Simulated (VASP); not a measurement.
BeSiSb2, 4 atoms in the cell. It takes space group R3m (No. 160, trigonal). Conventional cell: a = 4.114 Å, b = 4.114 Å, c = 20.122 Å, α = 90.00°, β = 90.00°, γ = 120.00°. Within 3.2 Å of Be (site symmetry 3m) lie 4 Sb at 2.43 to 2.51 Å. Within 3.4 Å of Si (site symmetry 3m) lie 4 Sb at 2.55 to 2.63 Å. Sb (site symmetry 3m) has 3 Be at 2.43 Å and 1 Si at 2.55 Å within 3.2 Å. Sb (site symmetry 3m) has 1 Be at 2.51 Å and 3 Si at 2.63 Å within 3.3 Å. 

| Quantity | Value |
| --- | --- |
| Program | VASP 6.6.1 |
| Task | single point |
| Functional | r2SCAN |
| Potentials or basis | VASP PAW PBE potentials, release 64 (Be, Si, Sb) |
| Cutoff | 520 eV |
| k mesh | 6 × 6 × 6 |
| Occupations | fermi-dirac, width 0.02 eV |
| Spin | no spin polarisation |
| Dipole correction | no |
| Further INCAR settings | ALGO = Normal; EDIFF = 1e-06; NBANDS = 16 |

Potentials or basis: VASP PAW PBE potentials, release 64 (Be, Si, Sb).

Launch:

```console
$ cat potpaw_PBE.64/Be/POTCAR potpaw_PBE.64/Si/POTCAR potpaw_PBE.64/Sb/POTCAR > POTCAR
$ cp INCAR.step1 INCAR
$ mpirun -np 1 vasp_std > vasp.out
$ cp INCAR.step2 INCAR
$ mpirun -np 1 vasp_std > vasp.out
```

Hardware: 1 thread of AMD EPYC 7R43 64-Core Processor (Zen 3), on a shared host.

Q: How long does it take, and how much memory?

A: Wall time 7.9 min on 1 thread of AMD EPYC 7R43 64-Core Processor (Zen 3), on a shared host, peak memory 0.42 GiB. Counts: k points 32.
